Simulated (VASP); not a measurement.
A run of VASP 6.6.1:

File INCAR:

```
PREC     = Accurate       # precision mode
ENCUT    = 520            # plane-wave cutoff, eV
EDIFF    = 1E-6           # SCF threshold, eV
ISMEAR   = 0              # smearing method
SIGMA    = 0.1            # smearing width, eV
LREAL    = False          # projectors in reciprocal space
LASPH    = True           # aspherical terms in the spheres
NELM     = 80             # most SCF steps
ALGO     = Normal         # electronic algorithm
ISIF     = 2              # what is computed and relaxed
LWAVE    = False          # write WAVECAR
LCHARG   = False          # write CHGCAR
GGA      = PE             # functional
NBANDS   = 34             # bands
```

KPOINTS

```
Automatic mesh
0
Gamma
  6 6 10
```

The input POSCAR:

```
Li3Cl2
1.0
    7.0460771766      0.0000000000      0.0000000000
    0.0000000000      7.0460771766      0.0000000000
    0.0000000000      0.0000000000      3.8224258258
Li Cl
6 4
Direct
    0.0000000000      0.0000000000      0.0000000000
    0.5000000000      0.5000000000      0.0000000000
    0.1856049010      0.6856049010      0.5000000000
    0.3143950990      0.1856049010      0.5000000000
    0.8143950990      0.3143950990      0.5000000000
    0.6856049010      0.8143950990      0.5000000000
    0.3255300726      0.8255300726      0.0000000000
    0.1744699274      0.3255300726      0.0000000000
    0.6744699274      0.1744699274      0.0000000000
    0.8255300726      0.6744699274      0.0000000000
```

Potentials or basis: VASP PAW PBE potentials, release 64 (Li_sv, Cl).

Run with:

```sh
$ cat potpaw_PBE.64/Li_sv/POTCAR potpaw_PBE.64/Cl/POTCAR > POTCAR
$ mpirun -np 1 vasp_std > vasp.out
```

Hardware: 1 thread of Intel Xeon 8259CL (shared host).

Q: How long does it take, and how much memory?

A: It took 8.9 min on 1 thread of Intel Xeon 8259CL, with other jobs on the host, peak memory 0.44 GiB. Counts: scf iterations 15, k points 60.
